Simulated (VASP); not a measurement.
A run of VASP 6.6.1 is set up as follows.

Contents of INCAR:

```
SYSTEM = AgO2
PREC = Accurate
ENCUT = 600
EDIFF = 1E-7
ISMEAR = 0
SIGMA = 0.2
LREAL = .False.
LASPH = .True.
NELM = 120
ALGO = Normal
ISIF = 3
LWAVE = .False.
LCHARG = .False.
GGA = PE
IBRION = 2
NSW = 36
EDIFFG = -0.08
GGA_COMPAT = .False.
NELMIN = 4
```

File KPOINTS:

```
regular mesh
0
Gamma
  6 6 6
  0 0 0
```

Contents of POSCAR:

```
AgO2
1.0
    0.0000000000      2.6652922600      2.6652922600
    2.6652922600      0.0000000000      2.6652922600
    2.6652922600      2.6652922600      0.0000000000
Ag O
1 2
Direct
    0.0000000000      0.0000000000      0.0000000000
    0.7500000000      0.7500000000      0.7500000000
    0.2500000000      0.2500000000      0.2500000000
```

Potentials or basis: VASP PAW PBE potentials, release 64 (Ag, O).

Run with:

```console
$ cat potpaw_PBE.64/Ag/POTCAR potpaw_PBE.64/O/POTCAR > POTCAR
$ mpirun -np 1 vasp_std > vasp.out
```

Q: What does it give for the relaxed volume?

A: 11.45 Å³/atom.

Q: Predict the relaxed cell.

A: a = 3.648 Å, b = 3.648 Å, c = 3.648 Å, α = 60.00°, β = 60.00°, γ = 60.00°.

Q: Predict the band gap on the k mesh.

A: Zero (an odd number of electrons rules out a gap without spin polarisation).

Q: Predict the space group after relaxing (to 0.1 Å).

A: Fm-3m (No. 225).

Step by step:
| step | energy change (eV) | largest force (eV/Å) | pressure (GPa) | volume (Å³) |
| --- | --- | --- | --- | --- |
| 1 | 0.0000 | 0.0000 | -10.81 | 37.87 |
| 2 | -0.1195 | 0.0000 | 4.34 | 33.39 |
| 3 | -0.1320 | 0.0000 | 0.02 | 34.34 |

Caveat: an odd number of electrons without spin polarisation forces a metal; a magnetic or distorted state may lie lower.

Timing: the PBE cell relaxation behind this (3 atoms in its input) took 24 s of wall time on one MPI rank of Intel Xeon (Emerald Rapids). The host was shared with other jobs, which can slow a run.
